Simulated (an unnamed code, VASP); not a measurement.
# ZnIn2O6 in VASP and in the unnamed code

```xyz
9
Lattice="5.6034 0.0000 0.0000 -2.8017 4.8527 0.0000 0.0000 0.0000 4.7069" Properties=species:S:1:pos:R:3 pbc="T T T"
Zn    0.0000    0.0000    2.3534
In    0.0000    3.2351    3.5301
In    2.8017    1.6176    1.1767
O     2.8017    3.2351    3.5301
O     1.4008    0.8088    3.5301
O     4.2025    0.8088    3.5301
O     0.0000    1.6176    1.1767
O     1.4009    4.0439    1.1767
O    -1.4008    4.0439    1.1767
```

Alike in both runs: task relaxation of cell and atoms; functional PBE; k mesh 6 × 6 × 4; occupations gaussian, width 0.1 eV; collinear spin.

```csv
,VASP,unnamed code
version,VASP 6.6.1,unnamed code
potentials or method,"VASP PAW PBE potentials, release 64 (Zn, In_d, O), cutoff 600 eV","scalar-relativistic, plane waves, PAW"
valence electrons in the cell,74,74
```

```csv
,VASP,unnamed code,unnamed code less VASP
"gap on the k mesh at the Fermi level, each at its own relaxed structure (eV)",none,none,-
net moment per atom (μB),0.44,0.44,0.000
size of the moment on the site where the two differ most (μB),0.58,0.63,+0.051
relaxed volume (Å³/atom),11.54,11.47,-0.068
relaxed length of the cell vector where the two differ most in proportion (Å),6.059,6.038,-0.0211
```

Site moments also hang on the region over which each program counts them. A gap of «none» marks a metal or a gap that the smearing closes.

Noted on VASP's run: the volume moved by over 15 %.

Run times:

- unnamed code: 6.3 min of wall time on 1 thread of an Arm Neoverse V1, started by `dft run input.yaml --threads 1 --pin off --max-ram 2560MiB --backend cpu --events-out ev --progress --plain --runs-dir out`.

Each run was timed once on a host shared with other jobs, which can slow it. The unnamed code's time covers its whole relaxation, of 15 steps. The unnamed code was a development build. These times show the scale of the cost.
